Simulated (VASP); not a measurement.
Write the native input for VASP 6.6.1 that does the following.

| Item | Value |
| --- | --- |
| Task | relaxation of volume and atoms at fixed shape |
| Functional | r2SCAN |
| Potentials or basis | VASP PAW PBE potentials, release 64 (Cs_sv, Pb_d, Cl) |
| Cutoff | 550 eV |
| k mesh | 3 × 3 × 3 |
| Occupations | gaussian, width 0.01 eV |
| Spin | no spin polarisation |
| Dipole correction | no |
| Further INCAR settings | ALGO = Normal; EDIFF = 1e-07; IBRION = 2; EDIFFG = -0.02; NSW = 80; ISIF = 8 |

CsPbCl3:

```
Cs Pb Cl
1.0
     4.00316    2.31122    3.29556
    -4.00316    2.31122    3.29556
     0.00000   -4.62245    3.29556
Cs Pb Cl
1 1 3
Cartesian
  0.0000 0.0000 4.9433
  0.0000 0.0000 0.0000
  1.9271 -3.3379 4.9433
  -3.8542 0.0000 4.9433
  1.9271 3.3379 4.9433
```

The input as run:

POSCAR

```
CsPbCl3
1.0
    4.0031551200      2.3112226800      3.2955554600
   -4.0031551200      2.3112226800      3.2955554600
    0.0000000000     -4.6224453700      3.2955554600
Cs Pb Cl
1 1 3
Direct
    0.5000000004      0.5000000004      0.4999999993
    0.0000000000      0.0000000000      0.0000000000
    0.4999999998      0.0186003008      0.9813996994
    0.0186003013      0.9813996994      0.4999999993
    0.9813996999      0.5000000009      0.0186002992
```

INCAR.step1

```
SYSTEM = CsPbCl3
PREC = Accurate ; ENCUT = 550
ISMEAR = 0 ; SIGMA = 0.01
LREAL = .False. ; LASPH = .True.
NELM = 120 ; GGA = PE
ALGO = Normal ; EDIFF = 1E-5
LWAVE = .True. ; LCHARG = .False.
GGA_COMPAT = .False. ; IBRION = 2
ISIF = 3 ; EDIFFG = -0.005
NELMIN = 4 ; NSW = 100
```

INCAR.step2

```
SYSTEM = CsPbCl3
PREC = Accurate ; ENCUT = 550
EDIFF = 1E-7 ; ISMEAR = 0
SIGMA = 0.01 ; LREAL = .False.
LASPH = .True. ; NELM = 120
ALGO = Normal ; ISIF = 8
LWAVE = .False. ; LCHARG = .False.
METAGGA = R2SCAN ; LMIXTAU = .True.
IBRION = 2 ; NSW = 80
EDIFFG = -0.02 ; ISTART = 1
GGA_COMPAT = .False. ; NELMIN = 4
```

KPOINTS

```
regular mesh
0
Gamma
  3 3 3
  0 0 0
```

Potentials or basis: VASP PAW PBE potentials, release 64 (Cs_sv, Pb_d, Cl).

Command:

```sh
$ cat potpaw_PBE.64/Cs_sv/POTCAR potpaw_PBE.64/Pb_d/POTCAR potpaw_PBE.64/Cl/POTCAR > POTCAR
$ cp INCAR.step1 INCAR
$ mpirun -np 1 vasp_std > vasp.out
$ cp INCAR.step2 INCAR
$ mpirun -np 1 vasp_std > vasp.out
```

It gave:

```json
{"Relaxed volume": "36.15 Å³/atom", "Relaxed cell": "a = 5.654 Å, b = 5.654 Å, c = 5.654 Å, α = 89.68°, β = 89.68°, γ = 89.68°", "Space group after relaxing (to 0.1 Å)": "Pm-3m (No. 221)", "Energy gained by relaxing": "2.4 meV/atom", "Ionic steps": "8", "Pressure after relaxing": "0.0 GPa", "Largest force after relaxing": "0.009 eV/Å", "Band gap on the k mesh": "4.59 eV"}
```

Caveat: the PAW data sets were made with another functional, which shifts forces and pressure a little; spin-orbit coupling is left out, which moves the levels of the heavy elements.

Run time: 13 min on 1 thread of Intel(R) Xeon(R) Platinum 8488C (Sapphire Rapids), with other jobs on the host, peak memory 0.38 GiB.
